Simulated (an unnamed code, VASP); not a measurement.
Two plane-wave programs on Ti3Se

File INCAR:

```
SYSTEM = Ti3Se
  PREC = Accurate
  ENCUT = 600
  EDIFF = 1E-6
  ISMEAR = 0
  SIGMA = 0.1
  LREAL = .FALSE.
  LASPH = .TRUE.
  NELM = 150
  ALGO = Normal
  ISIF = 3
  LWAVE = .FALSE.
  LCHARG = .FALSE.
  ISPIN = 2
  MAGMOM = 0.48 0.21 0.21 0
  LORBIT = 11
  LMAXMIX = 4
  GGA = PE
  IBRION = 2
  NSW = 90
  EDIFFG = -0.04
```

File KPOINTS:

```
regular mesh
0
G
  6 6 6
  0 0 0
```

POSCAR

```
Ti3Se
1.0
   -1.9912341979      1.9912341979      4.4479517147
    1.9912341979     -1.9912341979      4.4479517147
    1.9912341979      1.9912341979     -4.4479517147
Ti Se
3 1
Direct
    0.5000000000      0.5000000000      0.0000000000
    0.2500000000      0.7500000000      0.5000000000
    0.7500000000      0.2500000000      0.5000000000
    0.0000000000      0.0000000000      0.0000000000
```

Input for the unnamed code:

```yaml
crystal:
  lattice:
    - [-1.9912341979, 1.9912341979, 4.4479517147]
    - [1.9912341979, -1.9912341979, 4.4479517147]
    - [1.9912341979, 1.9912341979, -4.4479517147]
  atoms:
    - { symbol: Ti, position: [0.5, 0.5, 0.0], spin: 0.48 }
    - { symbol: Ti, position: [0.25, 0.75, 0.5], spin: 0.21 }
    - { symbol: Ti, position: [0.75, 0.25, 0.5], spin: 0.21 }
    - { symbol: Se, position: [0.0, 0.0, 0.0] }
basis:
  ecutwfc: 420
kpoints:
  mp_grid: { grid: [6, 6, 6] }
hamiltonian:
  xc: pbe
scf:
  occupations: { method: gaussian, width: 0.1 }
  lower_state_search: "off"
output:
  forces: true
  stress: true
  eigenvalues: true
  populations: true
magnetization:
  spin_polarized: true
relax:
  adjacent_minimum: "off"
  f_tol: 0.04
  max_steps: 70
  cell: { stress_tol: 0.4 }
```

Alike in both runs: task relaxation of cell and atoms; functional PBE; k mesh 6 × 6 × 6; occupations gaussian, width 0.1 eV; collinear spin.

```csv
,VASP,unnamed code
version,VASP 6.6.1,unnamed code
potentials or method,"VASP PAW PBE potentials, release 64 (Ti_sv, Se)","scalar-relativistic, plane waves, PAW"
plane-wave cutoff (eV),600,420
valence electrons in the cell,42,52
```

|  | VASP | unnamed code | unnamed code less VASP |
| --- | --- | --- | --- |
| gap on the k mesh at the Fermi level, each at its own relaxed structure (eV) | none | none | - |
| net moment per atom (μB) | 0.24 | 0.23 | -0.006 |
| size of the moment on the site where the two differ most (μB) | 0.21 | 0.19 | -0.016 |
| relaxed volume (Å³/atom) | 16.24 | 16.30 | +0.060 |
| relaxed length of the cell vector where the two differ most in proportion (Å) | 5.161 | 5.150 | -0.0114 |

Site moments also hang on the region over which each program counts them. A gap of «none» marks a metal or a gap that the smearing closes. VASP's potentials hold 42 valence electrons a cell and the unnamed code's 52, so a difference there can come from the potentials and not from the codes.

The k mesh is coarse, so the values compare programs but aren't converged.

Time and hardware:

|  | unnamed code | VASP |
| --- | --- | --- |
| wall time | 31 s | not given |
| run on | 1 thread | 1 core |
| processor | Intel Xeon 6975P-C (Granite Rapids) | AMD EPYC (Zen 3) |
| launch command | `dft run input.yaml --threads 1 --pin off --max-ram 2560MiB --backend cpu --events-out ev --progress --plain --runs-dir out` | `mpirun -np 1 vasp_std > vasp.out` |

Each time is that of a single run on a shared host, so it is rough. The unnamed code's time covers its whole relaxation, of 5 steps. The unnamed code was a development build.
